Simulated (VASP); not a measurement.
Set up this calculation in VASP 6.6.1, as the native input.

| Item | Value |
| --- | --- |
| Task | single point |
| Functional | PBE |
| Potentials or basis | VASP PAW PBE potentials, release 64 (Cu, O) |
| Cutoff | 600 eV |
| k mesh | 8 × 8 × 8 |
| Occupations | gaussian, width 0.02 eV |
| Spin | no spin polarisation |
| Dipole correction | no |
| Further INCAR settings | ALGO = Normal; EDIFF = 1e-06; NBANDS = 37 |

The structure of Cu2O lies in POSCAR:

```
Cu2O
1.0
    4.2122762236      0.0000000000      0.0000000000
    0.0000000000      4.2122762236      0.0000000000
    0.0000000000      0.0000000000      4.4438822548
Cu O
4 2
Direct
    0.2500000000      0.2500000000      0.2500000000
    0.2500000000      0.7500000000      0.7500000000
    0.7500000000      0.7500000000      0.2500000000
    0.7500000000      0.2500000000      0.7500000000
    0.0000000000      0.0000000000      0.0000000000
    0.5000000000      0.5000000000      0.5000000000
```

This cell differs from its parent crystal: biaxial strain in the a-b plane: -2.0 %, then relaxed in part.

The input as run:

INCAR

```
  PREC = Accurate
  ENCUT = 600
  EDIFF = 1E-6
  ISMEAR = 0
  SIGMA = 0.02
  LREAL = False
  LASPH = True
  NELM = 120
  ALGO = Normal
  ISIF = 2
  LWAVE = False
  LCHARG = True
  GGA = PE
  LELF = True
  LVHAR = True
  NBANDS = 37
  GGA_COMPAT = False
```

KPOINTS

```
Automatic mesh
0
Gamma
  8 8 8
```

Potentials or basis: VASP PAW PBE potentials, release 64 (Cu, O).

Command:

```console
$ cat potpaw_PBE.64/Cu/POTCAR potpaw_PBE.64/O/POTCAR > POTCAR
$ mpirun -np 1 vasp_std > vasp.out
```

It gave:

```yaml
Pressure: 1.3 GPa
Band_gap_on_the_k_mesh: 0.44 eV
```

Caveat: the cell differs from its parent crystal (biaxial strain in the a-b plane: -2.0 %, then relaxed in part); semilocal functionals underestimate gaps, and a narrow one can read as zero.

Wall time 4.1 min on 1 thread of Oxide Virtual Turin-like Processor (shared host), peak memory 0.3 GiB.
